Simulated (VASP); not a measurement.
# Ti3Pt (Pm-3n) in VASP: a series of runs

Runs on Ti3Pt. Level: r2SCAN. Tasks: single point.

Program: VASP 6.6.1. These are calculated values, not measurements. Logs are shortened: lines on timing, memory, paths and dates and some standing lists are left out, and cuts for length are marked.

## Step 1: The cell of the first run

It takes space group Pm-3n (No. 223, cubic). Conventional cell: a = 4.922 Å, b = 4.922 Å, c = 4.922 Å, α = 90.00°, β = 90.00°, γ = 90.00°. Ti (site symmetry -4m2) has 10 Ti at 2.46 to 3.01 Å and 4 Pt at 2.75 Å within 3.2 Å. Within 3.6 Å of Pt (site symmetry m-3) lie 12 Ti at 2.75 Å.

## Step 2: Single point, r2SCAN

Input file POSCAR:

```
Ti3Pt
1.0
    4.9220844400      0.0000000000      0.0000000000
    0.0000000000      4.9220844400      0.0000000000
    0.0000000000      0.0000000000      4.9220844400
Ti Pt
6 2
Direct
    0.2500000000      0.0000000000      0.5000000000
    0.5000000000      0.7500000000      0.0000000000
    0.7500000000      0.0000000000      0.5000000000
    0.5000000000      0.2500000000      0.0000000000
    0.0000000000      0.5000000000      0.7500000000
    0.0000000000      0.5000000000      0.2500000000
    0.0000000000      0.0000000000      0.0000000000
    0.5000000000      0.5000000000      0.5000000000
```

Input file INCAR.step1:

```
SYSTEM = Ti3Pt
PREC = Accurate
ENCUT = 520
ISMEAR = -1
SIGMA = 0.1
LREAL = .FALSE.
LASPH = .TRUE.
NELM = 80
NBANDS = 56
GGA = PE
ALGO = Normal
EDIFF = 1E-4
LWAVE = .TRUE.
LCHARG = .FALSE.
```

Input file INCAR.step2:

```
SYSTEM = Ti3Pt
PREC = Accurate
ENCUT = 520
EDIFF = 1E-6
ISMEAR = -1
SIGMA = 0.1
LREAL = .FALSE.
LASPH = .TRUE.
NELM = 80
ALGO = Normal
ISIF = 2
LWAVE = .FALSE.
LCHARG = .TRUE.
METAGGA = R2SCAN
LMIXTAU = .TRUE.
LELF = .TRUE.
LVHAR = .TRUE.
NBANDS = 56
ISTART = 1
```

Input file KPOINTS:

```
Automatic mesh
0
G
  7 7 7
  0 0 0
```

Potentials or basis: VASP PAW PBE potentials, release 64 (Ti_sv, Pt).

Started as:

```sh
$ cat potpaw_PBE.64/Ti_sv/POTCAR potpaw_PBE.64/Pt/POTCAR > POTCAR
$ cp INCAR.step1 INCAR
$ mpirun -np 1 vasp_std > vasp.out
$ cp INCAR.step2 INCAR
$ mpirun -np 1 vasp_std > vasp.out
```

OUTCAR:

```text
SYSTEM = Ti3Pt
   PREC = Accurate
   ENCUT = 520
   EDIFF = 1E-6
   ISMEAR = -1
   LREAL = .FALSE.
   LASPH = .TRUE.
   NELM = 80
   ISIF = 2
   METAGGA = R2SCAN
   ISTART = 1

 ion  position               nearest neighbor table
   1  0.250  0.000  0.500-   3 2.46   3 2.46   8 2.75   7 2.75   8 2.75   7 2.75
   2  0.500  0.750  0.000-   4 2.46   4 2.46   8 2.75   8 2.75   7 2.75   7 2.75
   3  0.750  0.000  0.500-   1 2.46   1 2.46   8 2.75   7 2.75   8 2.75   7 2.75
   4  0.500  0.250  0.000-   2 2.46   2 2.46   8 2.75   8 2.75   7 2.75   7 2.75
   5  0.000  0.500  0.750-   6 2.46   6 2.46   8 2.75   7 2.75   7 2.75   8 2.75
   6  0.000  0.500  0.250-   5 2.46   5 2.46   8 2.75   7 2.75   7 2.75   8 2.75
   7  0.000  0.000  0.000-   1 2.75   2 2.75   3 2.75   4 2.75   5 2.75   6 2.75   1 2.75   3 2.75
                             5 2.75   6 2.75   2 2.75   4 2.75
   8  0.500  0.500  0.500-   1 2.75   2 2.75   3 2.75   4 2.75   5 2.75   6 2.75   2 2.75   4 2.75
                             1 2.75   3 2.75   5 2.75   6 2.75

  LATTYP: Found a simple cubic cell.
 ALAT       =     4.9220844400

  Lattice vectors:

 A1 = (   4.9220844400,   0.0000000000,   0.0000000000)
 A2 = (   0.0000000000,   4.9220844400,   0.0000000000)
 A3 = (   0.0000000000,   0.0000000000,   4.9220844400)

Analysis of symmetry for initial positions (statically):
=====================================================================
 Subroutine PRICEL returns:
 Original cell was already a primitive cell.

 Routine SETGRP: Setting up the symmetry group for a
 simple cubic supercell.

 Subroutine GETGRP returns: Found 48 space group operations
 (whereof 24 operations were pure point group operations)
 out of a pool of 48 trial point group operations.

The static configuration has the point symmetry T_h .
 The point group associated with its full space group is O_h .

Analysis of symmetry for dynamics (positions and initial velocities):
=====================================================================
 Subroutine PRICEL returns:
 Original cell was already a primitive cell.

 Routine SETGRP: Setting up the symmetry group for a
 simple cubic supercell.

 Subroutine GETGRP returns: Found 48 space group operations
 (whereof 24 operations were pure point group operations)
 out of a pool of 48 trial point group operations.

The dynamic configuration has the point symmetry T_h .
 The point group associated with its full space group is O_h .

 Subroutine INISYM returns: Found 48 space group operations
 (whereof 24 operations are pure point group operations),
 and found     1 'primitive' translations

----------------------------------------------------------------------------------------

                                     Primitive cell

  volume of cell :     119.2469

  direct lattice vectors                    reciprocal lattice vectors
     4.922084440  0.000000000  0.000000000     0.203165958  0.000000000  0.000000000
     0.000000000  4.922084440  0.000000000     0.000000000  0.203165958  0.000000000
     0.000000000  0.000000000  4.922084440     0.000000000  0.000000000  0.203165958

  length of vectors
     4.922084440  4.922084440  4.922084440     0.203165958  0.203165958  0.203165958

  position of ions in fractional coordinates (direct lattice)
     0.250000000  0.000000000  0.500000000
     0.500000000  0.750000000  0.000000000
     0.750000000  0.000000000  0.500000000
     0.500000000  0.250000000  0.000000000
     0.000000000  0.500000000  0.750000000
     0.000000000  0.500000000  0.250000000
     0.000000000  0.000000000  0.000000000
     0.500000000  0.500000000  0.500000000

  ion indices of the primitive-cell ions
   primitive index   ion index
                 1           1
                 2           2
                 3           3
                 4           4
                 5           5
                 6           6
                 7           7
                 8           8

----------------------------------------------------------------------------------------

 KPOINTS: Automatic mesh

Automatic generation of k-mesh.
 Grid dimensions read from file:
 generate k-points for:    7    7    7

 Generating k-lattice:

  Cartesian coordinates                     Fractional coordinates (reciprocal lattice)
     0.029023708  0.000000000  0.000000000     0.142857143  0.000000000  0.000000000
     0.000000000  0.029023708  0.000000000     0.000000000  0.142857143  0.000000000
     0.000000000  0.000000000  0.029023708     0.000000000  0.000000000  0.142857143

  Length of vectors
     0.029023708  0.029023708  0.029023708

  Shift w.r.t. Gamma in fractional coordinates (k-lattice)
     0.000000000  0.000000000  0.000000000

 Subroutine IBZKPT returns following result:
 ===========================================

 Found     20 irreducible k-points:

 Following reciprocal coordinates:
            Coordinates               Weight
  0.000000  0.000000  0.000000      1.000000
  0.142857  0.000000  0.000000      6.000000
  0.285714  0.000000  0.000000      6.000000
  0.428571  0.000000  0.000000      6.000000
  0.142857  0.142857  0.000000     12.000000
  0.285714  0.142857  0.000000     24.000000
[... 12 lines left out ...]
  0.428571  0.428571  0.285714     24.000000
  0.428571  0.428571  0.428571      8.000000
   k-points           NKPTS =     20   k-points in BZ     NKDIM =     20   number of bands    NBANDS=     56
   number of dos      NEDOS =    301   number of ions     NIONS =      8
   total plane-waves  NPLWV =  64000
   dimension x,y,z NGX =    40 NGY =   40 NGZ =   40
   dimension x,y,z NGXF=    80 NGYF=   80 NGZF=   80
   ions per type =               6   2
   NGX,Y,Z   is equivalent  to a cutoff of  13.51, 13.51, 13.51 a.u.
   NGXF,Y,Z  is equivalent  to a cutoff of  27.02, 27.02, 27.02 a.u.
 SYSTEM =  Ti3Pt
   PREC   = accura    normal or accurate (medium, high low for compatibility)
   ISTART =      1    job   : 0-new  1-cont  2-samecut
   ICHARG =      0    charge: 1-file 2-atom 10-const
   ISPIN  =      1    spin polarized calculation?
   LNONCOLLINEAR =      F non collinear calculations
   LSORBIT =      F    spin-orbit coupling
   LASPH  =      T    aspherical Exc in radial PAW
   ENCUT  =  520.0 eV  38.22 Ry    6.18 a.u.   9.15  9.15  9.15*2*pi/ulx,y,z
   NELM   =     80;   NELMIN=  2; NELMDL=  0     # of ELM steps
   EDIFF  = 0.1E-05   stopping-criterion for ELM
   LREAL  =      F    real-space projection
   EDIFFG = 0.1E-04   stopping-criterion for IOM
   NSW    =      0    number of steps for IOM
   IBRION =     -1    ionic relax: 0-MD 1-quasi-New 2-CG
   NFREE  =      0    steps in history (QN), initial steepest desc. (CG)
   ISIF   =      2    stress and relaxation
   ISYM   =      2    0-nonsym 1-usesym 2-fastsym
   POTIM  = 0.5000    time-step for ionic-motion
   TEBEG  =    0.0;   TEEND  =   0.0 temperature during run
   PSTRESS=    0.0 pullay stress
   NELECT =      92.0000    total number of electrons
   NUPDOWN=      -1.0000    fix difference up-down
   EMIN   =  10.00;   EMAX   =-10.00  energy-range for DOS
   EFERMI =   0.00;   METHOD = LEGACY
   ISMEAR =    -1;   SIGMA  =   0.10  broadening in eV -4-tet -1-fermi 0-gaus
   EFERMI_NEDOS =   21; number of points for ismear=-14 and -15
   IALGO  =     38    algorithm
   IMIX   =      4    mixing-type and parameters
     AMIX     =   0.40;   BMIX     =  1.00
     AMIX_MAG =   1.60;   BMIX_MAG =  1.00
  volume/ion in A,a.u.               =      14.91       100.59
  Fermi-wavevector in a.u.,A,eV,Ry     =   1.501487  2.837400 30.673854  2.254465
  Thomas-Fermi vector in A             =   2.612852
   LORBIT       =      0    0 simple, 1 ext, 2 COOP (PROOUT), +10 PAW based schemes
   METAGGA = R2SCAN    functional components
   LHFCALC =     F    Hartree Fock is set to
   AEXX    =    0.0000 exact exchange contribution
   IVDW    =     0    specifies the selected vdW correction
   LEPSILON=     F    determine dielectric tensor
   LRPA    =     F    only Hartree local field effects (RPA)
 non-spin polarized calculation
  energy-cutoff  :      520.00
  volume of cell :      119.25
 maximum number of plane-waves:      3225
 NGX is ok and might be reduce to    40

 number of electron      91.9999966 magnetization

 Free energy of the ion-electron system (eV)
  ---------------------------------------------------
  ext. energy  EPLUGINS =         0.00000000
  ---------------------------------------------------
  free energy    TOTEN  =      -186.14518987 eV

  energy without entropy =     -185.87172661  energy(sigma->0) =     -186.00845824

 E-fermi :  10.2671     XC(G=0): -13.6234

 val. band max:       10.2640395450   @ k =   0.4286   0.4286   0.4286
 cond. band min:      10.2792453500   @ k =   0.2857   0.2857   0.1429
 fundamental gap:      0.0152058049
 Fermi energy:        10.2670918065

 k-point     1 :       0.0000    0.0000    0.0000
  band No.  band energies     occupation
      1     -48.5421      2.00000
      2     -48.4561      2.00000
      3     -48.4561      2.00000
      4     -48.2304      2.00000
      5     -48.2304      2.00000
      6     -48.2304      2.00000
[... 48 lines left out ...]
     55      13.0657      0.00000
     56      13.0657      0.00000

 k-point     2 :       0.1429    0.0000    0.0000
  band No.  band energies     occupation
      1     -48.5354      2.00000
      2     -48.4592      2.00000
      3     -48.4476      2.00000
      4     -48.2429      2.00000
      5     -48.2304      2.00000
      6     -48.2304      2.00000
[... 48 lines left out ...]
     55      13.0999      0.00000
     56      13.0999      0.00000
[... 1001 lines left out ...]
     55      12.5942      0.00000
     56      12.8929      0.00000

 k-point    20 :       0.4286    0.4286    0.4286
  band No.  band energies     occupation
      1     -48.3950      2.00000
      2     -48.3838      2.00000
      3     -48.3838      2.00000
      4     -48.3327      2.00000
      5     -48.3327      2.00000
      6     -48.3258      2.00000
[... 48 lines left out ...]
     55      12.8186      0.00000
     56      12.8186      0.00000

------------------------ aborting loop because EDIFF is reached ----------------------------------------

  FORCE on cell =-STRESS in cart. coord.  units (eV):
  Direction    XX          YY          ZZ          XY          YZ          ZX
  --------------------------------------------------------------------------------------
  -------------------------------------------------------------------------------------
  Total        9.2554189      9.2554189      9.2554189     -0.0000000      0.0000000      0.0000000
  in kB      124.3539212    124.3539212    124.3539212     -0.0000000      0.0000000      0.0000000
  external PRESSURE =     124.3539212 kB  Pullay stress =       0.0000000 kB

 VOLUME and BASIS-vectors are now :
 -----------------------------------------------------------------------------
  energy-cutoff  :      520.00
  volume of cell :      119.25
      direct lattice vectors                 reciprocal lattice vectors
     4.922084440  0.000000000  0.000000000     0.203165958  0.000000000  0.000000000
     0.000000000  4.922084440  0.000000000     0.000000000  0.203165958  0.000000000
     0.000000000  0.000000000  4.922084440     0.000000000  0.000000000  0.203165958

 POSITION                                       TOTAL-FORCE (eV/Angst)
 -----------------------------------------------------------------------------------
      1.23052      0.00000      2.46104         0.000000     -0.000000      0.000000
      2.46104      3.69156      0.00000         0.000000     -0.000000     -0.000000
      3.69156      0.00000      2.46104        -0.000000      0.000000     -0.000000
      2.46104      1.23052      0.00000        -0.000000      0.000000      0.000000
      0.00000      2.46104      3.69156        -0.000000     -0.000000      0.000000
      0.00000      2.46104      1.23052        -0.000000     -0.000000     -0.000000
      0.00000      0.00000      0.00000         0.000000     -0.000000      0.000000
      2.46104      2.46104      2.46104         0.000000     -0.000000      0.000000
 -----------------------------------------------------------------------------------
    total drift:                               -0.000000     -0.000000      0.000000

  FREE ENERGIE OF THE ION-ELECTRON SYSTEM (eV)
  ---------------------------------------------------
  free  energy   TOTEN  =      -186.1451898700 eV

  energy  without entropy=     -185.8717266091  energy(sigma->0) =     -186.00845824
```

Run time: 14 min. Hardware: 1 thread of Intel Xeon 8259CL, shared host; peak memory 0.32 GiB.

Results:

```
Free energy            : -186.1452 eV
Pressure               : 12.4 GPa
Band gap on the k mesh : zero (bands 46 and 47 overlap by 0.48 eV)
```

Caveat: the cell stands under pressure; the PAW data sets were made with another functional, which shifts forces and pressure a little; spin-orbit coupling is left out, which moves the levels of the heavy elements.

## Step 3: Single point, r2SCAN

This run uses another cell than the first one, of 15.22 Å³/atom.

POSCAR: that of step 2 with these lines changed.

```diff
@@ -2,5 +2,5 @@
 1.0
-    4.9220844400      0.0000000000      0.0000000000
-    0.0000000000      4.9220844400      0.0000000000
-    0.0000000000      0.0000000000      4.9220844400
+    4.9567481500      0.0000000000      0.0000000000
+    0.0000000000      4.9567481500      0.0000000000
+    0.0000000000      0.0000000000      4.9567481500
 Ti Pt
```

Input file INCAR.step1:

```
PREC = Accurate ; ENCUT = 520
ISMEAR = -1 ; SIGMA = 0.1
LREAL = False ; LASPH = True
NELM = 100 ; NBANDS = 56
GGA = PE ; ALGO = Normal
EDIFF = 1E-4 ; LWAVE = True
LCHARG = False
```

Input file INCAR.step2:

```
PREC = Accurate ; ENCUT = 520
EDIFF = 1E-6 ; ISMEAR = -1
SIGMA = 0.1 ; LREAL = False
LASPH = True ; NELM = 100
ALGO = Normal ; ISIF = 2
LWAVE = False ; LCHARG = True
METAGGA = R2SCAN ; LMIXTAU = True
LELF = True ; LVHAR = True
NBANDS = 56 ; ISTART = 1
```

Input file KPOINTS:

```
Automatic mesh
0
Gamma
  7 7 7
```

Potentials or basis: VASP PAW PBE potentials, release 64 (Ti_sv, Pt).

Started as:

```sh
$ cat potpaw_PBE.64/Ti_sv/POTCAR potpaw_PBE.64/Pt/POTCAR > POTCAR
$ cp INCAR.step1 INCAR
$ mpirun -np 1 vasp_std > vasp.out
$ cp INCAR.step2 INCAR
$ mpirun -np 1 vasp_std > vasp.out
```

It took 16 min on 1 thread of Intel Xeon 8259CL, shared host; peak memory 0.32 GiB.

It converged, with:

| Quantity | Value |
| --- | --- |
| Free energy | -186.3084 eV |
| Pressure | 8.0 GPa |
| Band gap on the k mesh | zero (bands 46 and 47 overlap by 0.47 eV) |

Levels at points of the mesh, in eV from the Fermi level:
| k point | band 44 | band 45 | band 46 | band 47 | band 48 | band 49 |
| --- | --- | --- | --- | --- | --- | --- |
| (0.00, 0.00, 0.00) | -1.02 | -1.02 | -0.93 | -0.39 | -0.39 | -0.30 |

Caveat: the cell stands under pressure; the PAW data sets were made with another functional, which shifts forces and pressure a little; spin-orbit coupling is left out, which moves the levels of the heavy elements.

(Part 1 of 2 ends here.)

The gap in the log of VASP goes by the Fermi energy; the results here count the filled bands.